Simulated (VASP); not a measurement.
# PbO2 (Fm-3m) in VASP: further runs

The runs below take PbO2 through relaxation of cell and atoms, single point, with LDA.

Program: VASP 6.6.1. These are calculated values, not measurements. Logs are shortened: lines on timing, memory, paths and dates and some standing lists are left out, and cuts for length are marked.

## (1) The cell of the first run

The structure is cubic, space group Fm-3m (No. 225). Conventional cell: a = 5.140 Å, b = 5.140 Å, c = 5.140 Å, α = 90.00°, β = 90.00°, γ = 90.00°. Pb (site symmetry m-3m) has 8 O at 2.23 Å within 2.9 Å. O (site symmetry -43m) has 4 Pb at 2.23 Å and 6 O at 2.57 Å within 2.9 Å.

## (2) Relaxation of cell and atoms, LDA, target pressure 20 GPa, at which the enthalpy is minimised

Contents of INCAR:

```
  PREC = Accurate
  ENCUT = 600
  EDIFF = 1E-7
  ISMEAR = -1
  SIGMA = 0.05
  LREAL = F
  LASPH = T
  NELM = 120
  ALGO = Normal
  ISIF = 3
  LWAVE = F
  LCHARG = F
  IBRION = 2
  NSW = 80
  EDIFFG = -0.03
  PSTRESS = 200.0
  GGA_COMPAT = F
  NELMIN = 4
```

Contents of KPOINTS:

```
Automatic mesh
0
Gamma
  6 6 6
```

Contents of POSCAR:

```
PbO2
1.0
    0.0000000000      2.5700000000      2.5700000000
    2.5700000000      0.0000000000      2.5700000000
    2.5700000000      2.5700000000      0.0000000000
Pb O
1 2
Direct
    0.0000000000      0.0000000000      0.0000000000
    0.2500000000      0.2500000000      0.2500000000
    0.7500000000      0.7500000000      0.7500000000
```

Potentials or basis: VASP PAW LDA potentials, release 64 (Pb_d, O).

Started as:

```sh
> cat potpaw_LDA.64/Pb_d/POTCAR potpaw_LDA.64/O/POTCAR > POTCAR
> mpirun -np 1 vasp_std > vasp.out
```

OUTCAR:

```text
PREC = Accurate
   ENCUT = 600
   EDIFF = 1E-7
   ISMEAR = -1
   LREAL = F
   LASPH = T
   NELM = 120
   ISIF = 3
   IBRION = 2
   NSW = 80
   EDIFFG = -0.03
   PSTRESS = 200.0
   NELMIN = 4

 ion  position               nearest neighbor table
   1  0.000  0.000  0.000-   3 2.23   3 2.23   3 2.23   2 2.23   3 2.23   2 2.23   2 2.23   2 2.23

   2  0.250  0.250  0.250-   1 2.23   1 2.23   1 2.23   1 2.23
   3  0.750  0.750  0.750-   1 2.23   1 2.23   1 2.23   1 2.23

  LATTYP: Found a face centered cubic cell.
 ALAT       =     5.1400000000

  Lattice vectors:

 A1 = (   0.0000000000,   2.5700000000,   2.5700000000)
 A2 = (   2.5700000000,   0.0000000000,   2.5700000000)
 A3 = (   2.5700000000,   2.5700000000,   0.0000000000)

Analysis of symmetry for initial positions (statically):
=====================================================================
 Subroutine PRICEL returns:
 Original cell was already a primitive cell.

 Routine SETGRP: Setting up the symmetry group for a
 face centered cubic supercell.

 Subroutine GETGRP returns: Found 48 space group operations
 (whereof 48 operations were pure point group operations)
 out of a pool of 48 trial point group operations.

The static configuration has the point symmetry O_h .

Analysis of symmetry for dynamics (positions and initial velocities):
=====================================================================
 Subroutine PRICEL returns:
 Original cell was already a primitive cell.

 Routine SETGRP: Setting up the symmetry group for a
 face centered cubic supercell.

 Subroutine GETGRP returns: Found 48 space group operations
 (whereof 48 operations were pure point group operations)
 out of a pool of 48 trial point group operations.

The dynamic configuration has the point symmetry O_h .

 Subroutine INISYM returns: Found 48 space group operations
 (whereof 48 operations are pure point group operations),
 and found     1 'primitive' translations

----------------------------------------------------------------------------------------

                                     Primitive cell

  volume of cell :      33.9492

  direct lattice vectors                    reciprocal lattice vectors
     0.000000000  2.570000000  2.570000000    -0.194552529  0.194552529  0.194552529
     2.570000000  0.000000000  2.570000000     0.194552529 -0.194552529  0.194552529
     2.570000000  2.570000000  0.000000000     0.194552529  0.194552529 -0.194552529

  length of vectors
     3.634528855  3.634528855  3.634528855     0.336974865  0.336974865  0.336974865

  position of ions in fractional coordinates (direct lattice)
     0.000000000  0.000000000  0.000000000
     0.250000000  0.250000000  0.250000000
     0.750000000  0.750000000  0.750000000

  ion indices of the primitive-cell ions
   primitive index   ion index
                 1           1
                 2           2
                 3           3

----------------------------------------------------------------------------------------

 KPOINTS: Automatic mesh

Automatic generation of k-mesh.
 Grid dimensions read from file:
 generate k-points for:    6    6    6

 Generating k-lattice:

  Cartesian coordinates                     Fractional coordinates (reciprocal lattice)
    -0.032425422  0.032425422  0.032425422     0.166666667  0.000000000  0.000000000
     0.032425422 -0.032425422  0.032425422     0.000000000  0.166666667  0.000000000
     0.032425422  0.032425422 -0.032425422     0.000000000  0.000000000  0.166666667

  Length of vectors
     0.056162478  0.056162478  0.056162478

  Shift w.r.t. Gamma in fractional coordinates (k-lattice)
     0.000000000  0.000000000  0.000000000

 Subroutine IBZKPT returns following result:
 ===========================================

 Found     16 irreducible k-points:

 Following reciprocal coordinates:
            Coordinates               Weight
  0.000000  0.000000  0.000000      1.000000
  0.166667  0.000000  0.000000      8.000000
  0.333333  0.000000  0.000000      8.000000
  0.500000  0.000000  0.000000      4.000000
  0.166667  0.166667  0.000000      6.000000
  0.333333  0.166667  0.000000     24.000000
[... 8 lines left out ...]
 -0.333333  0.333333  0.166667     24.000000
 -0.333333  0.500000  0.166667     12.000000
   k-points           NKPTS =     16   k-points in BZ     NKDIM =     16   number of bands    NBANDS=     17
   number of dos      NEDOS =    301   number of ions     NIONS =      3
   total plane-waves  NPLWV =  27000
   dimension x,y,z NGX =    30 NGY =   30 NGZ =   30
   dimension x,y,z NGXF=    60 NGYF=   60 NGZF=   60
   ions per type =               1   2
   NGX,Y,Z   is equivalent  to a cutoff of  13.72, 13.72, 13.72 a.u.
   NGXF,Y,Z  is equivalent  to a cutoff of  27.44, 27.44, 27.44 a.u.
 SYSTEM =  unknown system
   PREC   = accura    normal or accurate (medium, high low for compatibility)
   ISTART =      0    job   : 0-new  1-cont  2-samecut
   ICHARG =      2    charge: 1-file 2-atom 10-const
   ISPIN  =      1    spin polarized calculation?
   LNONCOLLINEAR =      F non collinear calculations
   LSORBIT =      F    spin-orbit coupling
   LASPH  =      T    aspherical Exc in radial PAW
   ENCUT  =  600.0 eV  44.10 Ry    6.64 a.u.   7.26  7.26  7.26*2*pi/ulx,y,z
   NELM   =    120;   NELMIN=  4; NELMDL= -5     # of ELM steps
   EDIFF  = 0.1E-06   stopping-criterion for ELM
   LREAL  =      F    real-space projection
   EDIFFG = -.3E-01   stopping-criterion for IOM
   NSW    =     80    number of steps for IOM
   IBRION =      2    ionic relax: 0-MD 1-quasi-New 2-CG
   NFREE  =      1    steps in history (QN), initial steepest desc. (CG)
   ISIF   =      3    stress and relaxation
   ISYM   =      2    0-nonsym 1-usesym 2-fastsym
   POTIM  = 0.5000    time-step for ionic-motion
   TEBEG  =    0.0;   TEEND  =   0.0 temperature during run
   PSTRESS=  200.0 pullay stress
   NELECT =      26.0000    total number of electrons
   NUPDOWN=      -1.0000    fix difference up-down
   EMIN   =  10.00;   EMAX   =-10.00  energy-range for DOS
   EFERMI =   0.00;   METHOD = LEGACY
   ISMEAR =    -1;   SIGMA  =   0.05  broadening in eV -4-tet -1-fermi 0-gaus
   EFERMI_NEDOS =   21; number of points for ismear=-14 and -15
   IALGO  =     38    algorithm
   IMIX   =      4    mixing-type and parameters
     AMIX     =   0.40;   BMIX     =  1.00
     AMIX_MAG =   1.60;   BMIX_MAG =  1.00
  volume/ion in A,a.u.               =      11.32        76.37
  Fermi-wavevector in a.u.,A,eV,Ry     =   1.497808  2.830447 30.523704  2.243429
  Thomas-Fermi vector in A             =   2.609648
   LORBIT       =      0    0 simple, 1 ext, 2 COOP (PROOUT), +10 PAW based schemes
   GGA     = CA    functional components
   LHFCALC =     F    Hartree Fock is set to
   AEXX    =    0.0000 exact exchange contribution
   IVDW    =     0    specifies the selected vdW correction
   LEPSILON=     F    determine dielectric tensor
   LRPA    =     F    only Hartree local field effects (RPA)
 conjugate gradient relaxation of ions
 non-spin polarized calculation
  energy-cutoff  :      600.00
  volume of cell :       33.95
 maximum number of plane-waves:      1158
 NGX is ok and might be reduce to    30

--------------------------------------- Ionic step        1  -------------------------------------------

 number of electron      25.9999996 magnetization

 Free energy of the ion-electron system (eV)
  ---------------------------------------------------
  ext. energy  EPLUGINS =         0.00000000
  ---------------------------------------------------
  free energy    TOTEN  =       -18.00935797 eV

  energy without entropy =      -18.00770897  energy(sigma->0) =      -18.00853347

------------------------ aborting loop because EDIFF is reached ----------------------------------------

  FORCE on cell =-STRESS in cart. coord.  units (eV):
  Direction    XX          YY          ZZ          XY          YZ          ZX
  --------------------------------------------------------------------------------------
  -------------------------------------------------------------------------------------
  Total        3.5006664      3.5006664      3.5006664     -0.0000000      0.0000000     -0.0000000
  in kB      165.2083283    165.2083283    165.2083283     -0.0000000      0.0000000     -0.0000000
  external PRESSURE =     -34.7916717 kB  Pullay stress =     200.0000000 kB

 VOLUME and BASIS-vectors are now :
 -----------------------------------------------------------------------------
  energy-cutoff  :      600.00
  volume of cell :       33.95
      direct lattice vectors                 reciprocal lattice vectors
     0.000000000  2.570000000  2.570000000    -0.194552529  0.194552529  0.194552529
     2.570000000  0.000000000  2.570000000     0.194552529 -0.194552529  0.194552529
     2.570000000  2.570000000  0.000000000     0.194552529  0.194552529 -0.194552529
[... 48 lines left out ...]
  FREE ENERGIE OF THE ION-ELECTRON SYSTEM (eV)
  ---------------------------------------------------
  free  energy   TOTEN  =       -17.8514582478 eV

  energy  without entropy=      -17.8498193722  energy(sigma->0) =      -17.85063881

  enthalpy is  TOTEN    =       -13.7625183898 eV   P V=        4.0889398580

--------------------------------------- Ionic step        3  -------------------------------------------

 number of electron      25.9999996 magnetization

 Free energy of the ion-electron system (eV)
  ---------------------------------------------------
  ext. energy  EPLUGINS =         0.00000000
  ---------------------------------------------------
  free energy    TOTEN  =       -17.95774289 eV

  energy without entropy =      -17.95609796  energy(sigma->0) =      -17.95692042

 E-fermi :   7.7741     XC(G=0): -12.5610

 val. band max:        7.6530214596   @ k =  -0.3333   0.5000   0.1667
 cond. band min:       8.7568609918   @ k =   0.1667   0.1667   0.0000
 fundamental gap:      1.1038395322
 Fermi energy:         7.7741485790

 k-point     1 :       0.0000    0.0000    0.0000
  band No.  band energies     occupation
      1     -12.1550      2.00000
      2      -8.3310      2.00000
      3      -8.3310      2.00000
      4      -8.3310      2.00000
      5      -8.0053      2.00000
      6      -7.8348      2.00000
[... 9 lines left out ...]
     16      14.8222      0.00000
     17      14.8222      0.00000
[... 320 lines left out ...]
 POSITION                                       TOTAL-FORCE (eV/Angst)
 -----------------------------------------------------------------------------------
      0.00000      0.00000      0.00000        -0.000000     -0.000000     -0.000000
      1.27925      1.27925      1.27925         0.000000      0.000000      0.000000
      3.83775      3.83775      3.83775        -0.000000     -0.000000     -0.000000
 -----------------------------------------------------------------------------------
    total drift:                                0.000000     -0.000000      0.000000

  FREE ENERGIE OF THE ION-ELECTRON SYSTEM (eV)
  ---------------------------------------------------
  free  energy   TOTEN  =       -17.9577428888 eV

  energy  without entropy=      -17.9560979590  energy(sigma->0) =      -17.95692042

  enthalpy is  TOTEN    =       -13.7764896314 eV   P V=        4.1812532573

 reached required accuracy - stopping structural energy minimisation
```

It took 31 s on 1 thread of Intel Xeon (Emerald Rapids), shared host; peak memory 0.16 GiB.

Results:

| Item | Value |
| --- | --- |
| Free energy | -17.9577 eV |
| Relaxed volume | 11.17 Å³/atom |
| Relaxed cell | a = 3.618 Å, b = 3.618 Å, c = 3.618 Å, α = 60.00°, β = 60.00°, γ = 60.00° |
| Space group after relaxing (to 0.1 Å) | Fm-3m (No. 225) |
| Energy change on relaxing (the run minimises the enthalpy) | +17.2 meV/atom |
| Ionic steps | 3 |
| Pressure after relaxing | 20.0 GPa |
| Band gap on the k mesh | zero (bands 13 and 14 overlap by 1.35 eV) |

The path:
```
step  energy change (eV)  largest force (eV/Å)  pressure (GPa)  volume (Å³)
   1              0.0000                0.0000           16.52        33.95
   2              0.1579                0.0000           26.21        32.76
   3              0.0516                0.0000           19.98        33.50
```

Final structure:
```cif
data_structure
_symmetry_space_group_name_H-M 'P 1'
_symmetry_Int_Tables_number 1
_cell_length_a 3.6183
_cell_length_b 3.6183
_cell_length_c 3.6183
_cell_angle_alpha 60.000
_cell_angle_beta 60.000
_cell_angle_gamma 60.000
_cell_volume 33.50
loop_
_atom_site_label
_atom_site_type_symbol
_atom_site_fract_x
_atom_site_fract_y
_atom_site_fract_z
_atom_site_occupancy
Pb1 Pb 0.00000 0.00000 0.00000 1
O1 O 0.25000 0.25000 0.25000 1
O2 O 0.75000 0.75000 0.75000 1
```

Caveat: the cell is relaxed towards a set pressure, so the run minimises the enthalpy, not the energy; spin-orbit coupling is left out, which moves the levels of the heavy elements. LDA usually gives volumes a few per cent too small.

## (3) Single point, LDA

This run uses another cell than the first one, of 11.14 Å³/atom.

Contents of INCAR:

```
SYSTEM = PbO2
ALGO = Normal
EDIFF = 1E-6
ENCUT = 600
GGA = CA
GGA_COMPAT = .False.
ISIF = 2
ISMEAR = -1
LASPH = .True.
LCHARG = .False.
LREAL = .False.
LWAVE = .False.
NBANDS = 20
NELM = 120
PREC = Accurate
SIGMA = 0.05
```

Contents of KPOINTS:

```
k-points
0
Gamma
  6 6 6
  0 0 0
```

Contents of POSCAR:

```
PbO2
1.0
    0.0000000000      2.5565615894      2.5565615894
    2.5565615894      0.0000000000      2.5565615894
    2.5565615894      2.5565615894      0.0000000000
Pb O
1 2
Direct
    0.0000000000      0.0000000000      0.0000000000
    0.2500000000      0.2500000000      0.2500000000
    0.7500000000      0.7500000000      0.7500000000
```

Potentials or basis: VASP PAW LDA potentials, release 64 (Pb_d, O).

Started as:

```sh
> cat potpaw_LDA.64/Pb_d/POTCAR potpaw_LDA.64/O/POTCAR > POTCAR
> mpirun -np 1 vasp_std > vasp.out
```

Run time: 18 s. Hardware: 1 thread of Intel Xeon 8481C, shared host; peak memory 0.15 GiB.

It converged, with:

```
Free energy            : -17.9465 eV
Pressure               : 20.6 GPa
Band gap on the k mesh : zero (bands 13 and 14 overlap by 1.33 eV)
```

Levels at points of the mesh, in eV from the Fermi level:
```tsv
k point	band 11	band 12	band 13	band 14	band 15	band 16
(0.00, 0.00, 0.00)	-1.73	-1.73	-1.73	-1.45	7.05	7.05
(0.50, 0.00, 0.00)	-3.68	-1.78	-1.78	3.54	7.36	10.50
(0.50, 0.50, 0.00)	-0.56	-0.29	-0.29	2.22	7.11	9.36
```

Caveat: the cell stands under pressure; spin-orbit coupling is left out, which moves the levels of the heavy elements.

## (4) Single point, LDA

This run uses another cell than the first one, of 11.61 Å³/atom.

Contents of INCAR:

```
SYSTEM = PbO2
ALGO = Normal
EDIFF = 1E-6
ENCUT = 600
GGA_COMPAT = .FALSE.
ISIF = 2
ISMEAR = -1
LASPH = .TRUE.
LCHARG = .FALSE.
LREAL = .FALSE.
LWAVE = .FALSE.
NBANDS = 20
NELM = 120
PREC = Accurate
SIGMA = 0.05
```

Contents of KPOINTS:

```
k-points
0
G
  6 6 6
  0 0 0
```

Contents of POSCAR:

```
PbO2
1.0
    0.0000000000      2.5920499391      2.5920499391
    2.5920499391      0.0000000000      2.5920499391
    2.5920499391      2.5920499391      0.0000000000
Pb O
1 2
Direct
    0.0000000000      0.0000000000      0.0000000000
    0.2500000000      0.2500000000      0.2500000000
    0.7500000000      0.7500000000      0.7500000000
```

Potentials or basis: VASP PAW LDA potentials, release 64 (Pb_d, O).

Started as:

```sh
> cat potpaw_LDA.64/Pb_d/POTCAR potpaw_LDA.64/O/POTCAR > POTCAR
> mpirun -np 1 vasp_std > vasp.out
```

OUTCAR:

```text
SYSTEM = PbO2
   EDIFF = 1E-6
   ENCUT = 600
   ISIF = 2
   ISMEAR = -1
   LASPH = .TRUE.
   LREAL = .FALSE.
   NELM = 120
   PREC = Accurate

 ion  position               nearest neighbor table
   1  0.000  0.000  0.000-   3 2.24   3 2.24   3 2.24   2 2.24   3 2.24   2 2.24   2 2.24   2 2.24

   2  0.250  0.250  0.250-   1 2.24   1 2.24   1 2.24   1 2.24
   3  0.750  0.750  0.750-   1 2.24   1 2.24   1 2.24   1 2.24

  LATTYP: Found a face centered cubic cell.
 ALAT       =     5.1840998782

  Lattice vectors:

 A1 = (   0.0000000000,   2.5920499391,   2.5920499391)
[... 548 lines left out ...]
  Direction    XX          YY          ZZ          XY          YZ          ZX
  --------------------------------------------------------------------------------------
  -------------------------------------------------------------------------------------
  Total        2.2770211      2.2770211      2.2770211      0.0000000     -0.0000000      0.0000000
  in kB      104.7411998    104.7411998    104.7411998      0.0000000     -0.0000000      0.0000000
  external PRESSURE =     104.7411998 kB  Pullay stress =       0.0000000 kB

 VOLUME and BASIS-vectors are now :
 -----------------------------------------------------------------------------
  energy-cutoff  :      600.00
  volume of cell :       34.83
      direct lattice vectors                 reciprocal lattice vectors
     0.000000000  2.592049939  2.592049939    -0.192897518  0.192897518  0.192897518
     2.592049939  0.000000000  2.592049939     0.192897518 -0.192897518  0.192897518
     2.592049939  2.592049939  0.000000000     0.192897518  0.192897518 -0.192897518

 POSITION                                       TOTAL-FORCE (eV/Angst)
 -----------------------------------------------------------------------------------
      0.00000      0.00000      0.00000        -0.000000     -0.000000      0.000000
      1.29602      1.29602      1.29602         0.000000      0.000000      0.000000
      3.88807      3.88807      3.88807        -0.000000     -0.000000     -0.000000
 -----------------------------------------------------------------------------------
    total drift:                                0.000000     -0.000000      0.000000

  FREE ENERGIE OF THE ION-ELECTRON SYSTEM (eV)
  ---------------------------------------------------
  free  energy   TOTEN  =       -18.0854619049 eV

  energy  without entropy=      -18.0838039702  energy(sigma->0) =      -18.08463294
```

Run time: 20 s. Hardware: 1 thread of Intel Xeon 8481C, shared host; peak memory 0.15 GiB.

Results:

- Free energy: -18.0855 eV
- Pressure: 10.5 GPa
- Band gap on the k mesh: zero (bands 13 and 14 overlap by 1.50 eV)

Caveat: the cell stands under pressure; spin-orbit coupling is left out, which moves the levels of the heavy elements.

(Part 1 of 2 ends here.)

The gap in the log of VASP goes by the Fermi energy; the results here count the filled bands.